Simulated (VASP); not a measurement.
Write the native input for VASP 6.6.1 that does the following.

| Item | Value |
| --- | --- |
| Task | single point |
| Functional | PBE |
| Dispersion | D3(BJ) |
| Potentials or basis | VASP PAW PBE potentials, release 64 (As_d, Sb_d_GW) |
| Cutoff | 400 eV |
| k mesh | 6 × 6 × 1 |
| Occupations | gaussian, width 0.1 eV |
| Spin | no spin polarisation |
| Dipole correction | yes |
| Further INCAR settings | ALGO = Normal; EDIFF = 1e-06; NBANDS = 22; NELMDL = -8 |

The structure of SbAs lies in POSCAR:

```
SbAs
1.0
    3.8310124511      0.0000000000      0.0000000000
   -1.9155062256      3.3177541048      0.0000000000
    0.0000000000      0.0000000000     28.0000000000
As Sb
1 1
Direct
    0.3333333333      0.6666666667      0.5270520587
    0.6666666667      0.3333333333      0.4729479413
```

The input as run:

INCAR

```
PREC = Accurate ; ENCUT = 400
EDIFF = 1E-6 ; ISMEAR = 0
SIGMA = 0.1 ; LREAL = False
LASPH = True ; NELM = 120
ALGO = Normal ; ISIF = 2
LWAVE = False ; LCHARG = False
LDIPOL = True ; IDIPOL = 3
DIPOL = 0.5 0.5 0.500 ; GGA = PE
IVDW = 12 ; NBANDS = 22
GGA_COMPAT = False ; NELMDL = -8
```

KPOINTS

```
Automatic mesh
0
Gamma
  6 6 1
```

Potentials or basis: VASP PAW PBE potentials, release 64 (As_d, Sb_d_GW).

Command:

```bash
$ cat potpaw_PBE.64/As_d/POTCAR potpaw_PBE.64/Sb_d_GW/POTCAR > POTCAR
$ mpirun -np 1 vasp_std > vasp.out
```

It gave:

```yaml
Largest_force: 0.014 eV/Å
Band_gap_on_the_k_mesh: 1.43 eV (least direct gap 1.80 eV)
Dispersion_energy_per_atom: -0.224 eV
```

Caveat: spin-orbit coupling is left out, which moves the levels of the heavy elements.

Run time: 78 s on 1 thread of AMD EPYC 7R13 Processor (Zen 3) (shared host), peak memory 0.38 GiB.
